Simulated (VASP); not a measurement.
# CdI2 in VASP: relaxation of the atoms with PBE+D3(BJ)

Aim: the relaxation of the atoms of CdI2 with PBE+D3(BJ).

Program: VASP 6.6.1. These are calculated values, not measurements. Logs are shortened: lines on timing, memory, paths and dates and some standing lists are left out, and cuts for length are marked.

### 1 The cell of the first run

The cell holds a slab with vacuum, 3 atoms: a = 4.233 Å, b = 4.233 Å, c = 21.481 Å, α = 90.00°, β = 90.00°, γ = 120.00°.

### 2 Relaxation of the atoms, PBE+D3(BJ)

INCAR reads:

```
ALGO = Normal
DIPOL = 0.5 0.5 0.500
EDIFF = 1E-7
EDIFFG = -0.04
ENCUT = 450
GGA = PE
GGA_COMPAT = F
IBRION = 2
IDIPOL = 3
ISIF = 2
ISMEAR = 0
IVDW = 12
LASPH = T
LCHARG = F
LDIPOL = T
LREAL = F
LWAVE = F
NELM = 120
NELMDL = -8
NELMIN = 4
NSW = 60
PREC = Accurate
SIGMA = 0.05
```

KPOINTS reads:

```
k-points
0
Gamma
  9 9 1
```

POSCAR reads:

```
CdI2
1.0
    4.2331202061      0.0000000000      0.0000000000
   -2.1165601031      3.6659896358      0.0000000000
    0.0000000000      0.0000000000     21.4810626737
Cd I
1 2
Direct
    0.0000000000      0.0000000000      0.5000001520
    0.3333333333      0.6666666667      0.5810263144
    0.6666666667      0.3333333333      0.4189736856
```

Potentials or basis: VASP PAW PBE potentials, release 64 (Cd, I).

Run with:

```
> cat potpaw_PBE.64/Cd/POTCAR potpaw_PBE.64/I/POTCAR > POTCAR
> mpirun -np 1 vasp_std > vasp.out
```

OUTCAR:

```text
EDIFF = 1E-7
   EDIFFG = -0.04
   ENCUT = 450
   GGA = PE
   IBRION = 2
   ISIF = 2
   ISMEAR = 0
   IVDW = 12
   LASPH = T
   LREAL = F
   NELM = 120
   NELMDL = -8
   NELMIN = 4
   NSW = 60
   PREC = Accurate
 IVDW          = 12

 ion  position               nearest neighbor table
   1  0.000  0.000  0.500-   2 3.00   2 3.00   2 3.00   3 3.00   3 3.00   3 3.00
   2  0.333  0.667  0.581-   1 3.00   1 3.00   1 3.00
   3  0.667  0.333  0.419-   1 3.00   1 3.00   1 3.00

  LATTYP: Found a hexagonal cell.
 ALAT       =     4.2331202061
 C/A-ratio  =     5.0745222502

  Lattice vectors:

 A1 = (   4.2331202061,   0.0000000000,   0.0000000000)
 A2 = (  -2.1165601031,   3.6659896358,   0.0000000000)
 A3 = (   0.0000000000,   0.0000000000,  21.4810626737)

Analysis of symmetry for initial positions (statically):
=====================================================================
 Subroutine PRICEL returns:
 Original cell was already a primitive cell.

 Routine SETGRP: Setting up the symmetry group for a
 hexagonal supercell.

 Subroutine GETGRP returns: Found 12 space group operations
 (whereof 12 operations were pure point group operations)
 out of a pool of 24 trial point group operations.

The static configuration has the point symmetry D_3d.

Analysis of symmetry for dynamics (positions and initial velocities):
=====================================================================
 Subroutine PRICEL returns:
 Original cell was already a primitive cell.

 Routine SETGRP: Setting up the symmetry group for a
 hexagonal supercell.

 Subroutine GETGRP returns: Found 12 space group operations
 (whereof 12 operations were pure point group operations)
 out of a pool of 24 trial point group operations.

The dynamic configuration has the point symmetry D_3d.

 Subroutine INISYM returns: Found 12 space group operations
 (whereof 12 operations are pure point group operations),
 and found     1 'primitive' translations

----------------------------------------------------------------------------------------

                                     Primitive cell

  volume of cell :     333.3555

  direct lattice vectors                    reciprocal lattice vectors
     4.233120206  0.000000000  0.000000000     0.236232366  0.136388820  0.000000000
    -2.116560103  3.665989636  0.000000000     0.000000000  0.272777640  0.000000000
     0.000000000  0.000000000 21.481062674     0.000000000  0.000000000  0.046552632

  length of vectors
     4.233120206  4.233120206 21.481062674     0.272777640  0.272777640  0.046552632

  position of ions in fractional coordinates (direct lattice)
     0.000000000  0.000000000  0.500000152
     0.333333333  0.666666667  0.581026314
     0.666666667  0.333333333  0.418973686

  ion indices of the primitive-cell ions
   primitive index   ion index
                 1           1
                 2           2
                 3           3

----------------------------------------------------------------------------------------

 KPOINTS: k-points

Automatic generation of k-mesh.
 Grid dimensions read from file:
 generate k-points for:    9    9    1

 Generating k-lattice:

  Cartesian coordinates                     Fractional coordinates (reciprocal lattice)
     0.026248041  0.015154313  0.000000000     0.111111111 -0.000000000  0.000000000
     0.000000000  0.030308627  0.000000000     0.000000000  0.111111111  0.000000000
     0.000000000  0.000000000  0.046552632     0.000000000  0.000000000  1.000000000

  Length of vectors
     0.030308627  0.030308627  0.046552632

  Shift w.r.t. Gamma in fractional coordinates (k-lattice)
     0.000000000  0.000000000  0.000000000

 Subroutine IBZKPT returns following result:
 ===========================================

 Found     12 irreducible k-points:

 Following reciprocal coordinates:
            Coordinates               Weight
  0.000000  0.000000  0.000000      1.000000
  0.111111 -0.000000  0.000000      6.000000
  0.222222 -0.000000  0.000000      6.000000
  0.333333 -0.000000  0.000000      6.000000
  0.444444 -0.000000  0.000000      6.000000
  0.111111  0.111111  0.000000      6.000000
  0.222222  0.111111  0.000000     12.000000
  0.333333  0.111111  0.000000     12.000000
  0.444444  0.111111  0.000000      6.000000
  0.222222  0.222222  0.000000      6.000000
  0.333333  0.222222  0.000000     12.000000
  0.333333  0.333333  0.000000      2.000000
   k-points           NKPTS =     12   k-points in BZ     NKDIM =     12   number of bands    NBANDS=     17
   number of dos      NEDOS =    301   number of ions     NIONS =      3
   total plane-waves  NPLWV = 135000
   dimension x,y,z NGX =    30 NGY =   30 NGZ =  150
   dimension x,y,z NGXF=    60 NGYF=   60 NGZF=  300
   ions per type =               1   2
   NGX,Y,Z   is equivalent  to a cutoff of  11.78, 11.78, 11.61 a.u.
   NGXF,Y,Z  is equivalent  to a cutoff of  23.56, 23.56, 23.22 a.u.
 SYSTEM =  unknown system
   PREC   = accura    normal or accurate (medium, high low for compatibility)
   ISTART =      0    job   : 0-new  1-cont  2-samecut
   ICHARG =      2    charge: 1-file 2-atom 10-const
   ISPIN  =      1    spin polarized calculation?
   LNONCOLLINEAR =      F non collinear calculations
   LSORBIT =      F    spin-orbit coupling
   LASPH  =      T    aspherical Exc in radial PAW
   ENCUT  =  450.0 eV  33.07 Ry    5.75 a.u.   7.32  7.32 37.16*2*pi/ulx,y,z
   NELM   =    120;   NELMIN=  4; NELMDL= -8     # of ELM steps
   EDIFF  = 0.1E-06   stopping-criterion for ELM
   LREAL  =      F    real-space projection
   EDIFFG = -.4E-01   stopping-criterion for IOM
   NSW    =     60    number of steps for IOM
   IBRION =      2    ionic relax: 0-MD 1-quasi-New 2-CG
   NFREE  =      1    steps in history (QN), initial steepest desc. (CG)
   ISIF   =      2    stress and relaxation
   ISYM   =      2    0-nonsym 1-usesym 2-fastsym
   POTIM  = 0.5000    time-step for ionic-motion
   TEBEG  =    0.0;   TEEND  =   0.0 temperature during run
   PSTRESS=    0.0 pullay stress
   NELECT =      26.0000    total number of electrons
   NUPDOWN=      -1.0000    fix difference up-down
   EMIN   =  10.00;   EMAX   =-10.00  energy-range for DOS
   EFERMI =   0.00;   METHOD = LEGACY
   ISMEAR =     0;   SIGMA  =   0.05  broadening in eV -4-tet -1-fermi 0-gaus
   EFERMI_NEDOS =   21; number of points for ismear=-14 and -15
   IALGO  =     38    algorithm
   IMIX   =      4    mixing-type and parameters
     AMIX     =   0.40;   BMIX     =  1.00
     AMIX_MAG =   1.60;   BMIX_MAG =  1.00
  volume/ion in A,a.u.               =     111.12       749.86
  Fermi-wavevector in a.u.,A,eV,Ry     =   0.699461  1.321789  6.656589  0.489245
  Thomas-Fermi vector in A             =   1.783346
   LORBIT       =      0    0 simple, 1 ext, 2 COOP (PROOUT), +10 PAW based schemes
   GGA     = PE    functional components
   LHFCALC =     F    Hartree Fock is set to
   AEXX    =    0.0000 exact exchange contribution
   IVDW    =    12    specifies the selected vdW correction
   LEPSILON=     F    determine dielectric tensor
   LRPA    =     F    only Hartree local field effects (RPA)
 conjugate gradient relaxation of ions
 non-spin polarized calculation
 Gauss-broadening in eV      SIGMA  =   0.05
  energy-cutoff  :      450.00
  volume of cell :      333.36
 maximum number of plane-waves:      7263
 NGX is ok and might be reduce to    30
   NGX = 15   NGY = 15   NGZ = 75

 number of electron      25.9999996 magnetization

 dipolmoment           0.000000      0.000000     -0.000020 electrons x Angstroem

 Free energy of the ion-electron system (eV)
  ---------------------------------------------------
  ext. energy  EPLUGINS =         0.00000000
  ---------------------------------------------------
  free energy    TOTEN  =        -5.52067278 eV

  energy without entropy =       -5.52067278  energy(sigma->0) =       -5.52067278

 E-fermi :  -3.3851     XC(G=0):  -3.1891

 val. band max:       -3.6169897131   @ k =   0.0000   0.0000   0.0000
 cond. band min:      -1.1334253259   @ k =   0.4444  -0.0000   0.0000
 fundamental gap:      2.4835643873
 Fermi energy:        -3.3851343003

 k-point     1 :       0.0000    0.0000    0.0000
  band No.  band energies     occupation
      1     -15.5724      2.00000
      2     -15.0916      2.00000
      3     -11.1668      2.00000
      4     -11.1668      2.00000
      5     -11.0515      2.00000
      6     -10.9772      2.00000
[... 9 lines left out ...]
     16       2.2667      0.00000
     17       2.2954      0.00000

 k-point     2 :       0.1111   -0.0000    0.0000
  band No.  band energies     occupation
      1     -15.5142      2.00000
      2     -15.0746      2.00000
      3     -11.1574      2.00000
      4     -11.1425      2.00000
      5     -11.0396      2.00000
      6     -10.9803      2.00000
[... 9 lines left out ...]
     16       2.0720      0.00000
     17       2.3546      0.00000

 k-point     3 :       0.2222   -0.0000    0.0000
  band No.  band energies     occupation
      1     -15.3589      2.00000
      2     -15.0317      2.00000
      3     -11.1394      2.00000
      4     -11.0859      2.00000
      5     -11.0044      2.00000
      6     -10.9811      2.00000
[... 9 lines left out ...]
     16       2.4990      0.00000
     17       2.6308      0.00000

 k-point     4 :       0.3333   -0.0000    0.0000
  band No.  band energies     occupation
      1     -15.1655      2.00000
      2     -14.9839      2.00000
      3     -11.1303      2.00000
      4     -11.0631      2.00000
      5     -10.9781      2.00000
      6     -10.9409      2.00000
[... 9 lines left out ...]
     16       2.5329      0.00000
     17       3.2347      0.00000

 k-point     5 :       0.4444   -0.0000    0.0000
  band No.  band energies     occupation
      1     -15.0259      2.00000
      2     -14.9547      2.00000
      3     -11.1300      2.00000
      4     -11.0699      2.00000
      5     -10.9681      2.00000
      6     -10.9181      2.00000
[... 9 lines left out ...]
     16       2.5075      0.00000
     17       2.7851      0.00000

 k-point     6 :       0.1111    0.1111    0.0000
  band No.  band energies     occupation
      1     -15.4073      2.00000
      2     -15.0446      2.00000
      3     -11.1434      2.00000
      4     -11.0986      2.00000
      5     -11.0202      2.00000
      6     -10.9816      2.00000
[... 9 lines left out ...]
     16       1.9967      0.00000
     17       2.4690      0.00000

 k-point     7 :       0.2222    0.1111    0.0000
  band No.  band energies     occupation
      1     -15.2316      2.00000
      2     -14.9992      2.00000
      3     -11.1262      2.00000
      4     -11.0530      2.00000
      5     -10.9904      2.00000
      6     -10.9602      2.00000
[... 9 lines left out ...]
     16       2.4768      0.00000
     17       2.8396      0.00000

 k-point     8 :       0.3333    0.1111    0.0000
  band No.  band energies     occupation
      1     -15.0621      2.00000
      2     -14.9604      2.00000
      3     -11.1141      2.00000
      4     -11.0527      2.00000
      5     -10.9708      2.00000
      6     -10.9325      2.00000
[... 9 lines left out ...]
     16       2.5593      0.00000
     17       3.0685      0.00000

 k-point     9 :       0.4444    0.1111    0.0000
  band No.  band energies     occupation
      1     -14.9889      2.00000
      2     -14.9472      2.00000
      3     -11.1089      2.00000
      4     -11.0579      2.00000
      5     -10.9649      2.00000
      6     -10.9228      2.00000
[... 9 lines left out ...]
     16       2.7251      0.00000
     17       2.8178      0.00000

 k-point    10 :       0.2222    0.2222    0.0000
  band No.  band energies     occupation
      1     -15.0771      2.00000
      2     -14.9626      2.00000
      3     -11.0978      2.00000
      4     -11.0289      2.00000
      5     -10.9821      2.00000
      6     -10.9310      2.00000
[... 9 lines left out ...]
     16       2.5406      0.00000
     17       3.3323      0.00000

 k-point    11 :       0.3333    0.2222    0.0000
  band No.  band energies     occupation
      1     -14.9691      2.00000
      2     -14.9398      2.00000
      3     -11.0615      2.00000
      4     -11.0257      2.00000
      5     -10.9646      2.00000
      6     -10.9354      2.00000
[... 9 lines left out ...]
     16       2.5428      0.00000
     17       3.4367      0.00000

 k-point    12 :       0.3333    0.3333    0.0000
  band No.  band energies     occupation
      1     -14.9318      2.00000
      2     -14.9316      2.00000
      3     -11.0104      2.00000
      4     -11.0104      2.00000
      5     -10.9493      2.00000
      6     -10.9361      2.00000
[... 9 lines left out ...]
     16       2.4263      0.00000
     17       3.9305      0.00000

------------------------ aborting loop because EDIFF is reached ----------------------------------------

 vacuum level on the upper side and lower side of the slab       (xc-potential included)        -0.024        -0.023

 Edisp (eV)   -0.75101

 E8    (eV) :    -0.3556

  FORCE on cell =-STRESS in cart. coord.  units (eV):
  Direction    XX          YY          ZZ          XY          YZ          ZX
  --------------------------------------------------------------------------------------
  -------------------------------------------------------------------------------------
  Total       0.13005     0.13005     0.04469    -0.00000    -0.00000     0.00000
  in kB       0.62505     0.62505     0.21479    -0.00000    -0.00000     0.00000
  external pressure =        0.49 kB  Pullay stress =        0.00 kB

 VOLUME and BASIS-vectors are now :
 -----------------------------------------------------------------------------
  energy-cutoff  :      450.00
  volume of cell :      333.36
      direct lattice vectors                 reciprocal lattice vectors
     4.233120206  0.000000000  0.000000000     0.236232366  0.136388820  0.000000000
    -2.116560103  3.665989636  0.000000000     0.000000000  0.272777640  0.000000000
     0.000000000  0.000000000 21.481062674     0.000000000  0.000000000  0.046552632

 POSITION                                       TOTAL-FORCE (eV/Angst)
 -----------------------------------------------------------------------------------
      0.00000      0.00000     10.74053         0.000000      0.000000      0.000000
     -0.00000      2.44399     12.48106         0.000000      0.000000      0.026864
      2.11656      1.22200      9.00000        -0.000000     -0.000000     -0.026864
 -----------------------------------------------------------------------------------
    total drift:                               -0.000000     -0.000000     -0.002407

  FREE ENERGIE OF THE ION-ELECTRON SYSTEM (eV)
  ---------------------------------------------------
  free  energy   TOTEN  =        -6.2716843279 eV

  energy  without entropy=       -6.2716843279  energy(sigma->0) =       -6.27168433

 reached required accuracy - stopping structural energy minimisation

 vacuum level on the upper side and lower side of the slab         2.629         2.630
```

Run time: 2 min. Hardware: 1 thread of AMD EPYC 7R43 (Zen 3), shared host; peak memory 0.34 GiB.

Results:

```yaml
Free_energy: -6.2717 eV
Largest_force_after_relaxing: 0.027 eV/Å
Band_gap_on_the_k_mesh: 2.48 eV (least direct gap 2.71 eV)
Dispersion_energy_per_atom: -0.250 eV
```

Forces on the atoms (eV/Å):
```
Cd   0.000  0.000  0.000
I    0.000  0.000  0.027
I    0.000  0.000 -0.027
```

Final structure:
```yaml
crystal:
  lattice:
    - [4.23312, 0.00000, 0.00000]
    - [-2.11656, 3.66599, 0.00000]
    - [0.00000, 0.00000, 21.48106]
  atoms:
    - { symbol: Cd, position: [0.00000, 0.00000, 0.50000] }
    - { symbol: I, position: [0.33333, 0.66667, 0.58103] }
    - { symbol: I, position: [0.66667, 0.33333, 0.41897] }
```

Caveat: the relaxation stopped at its first step, so nothing moved; spin-orbit coupling is left out, which moves the levels of the heavy elements.
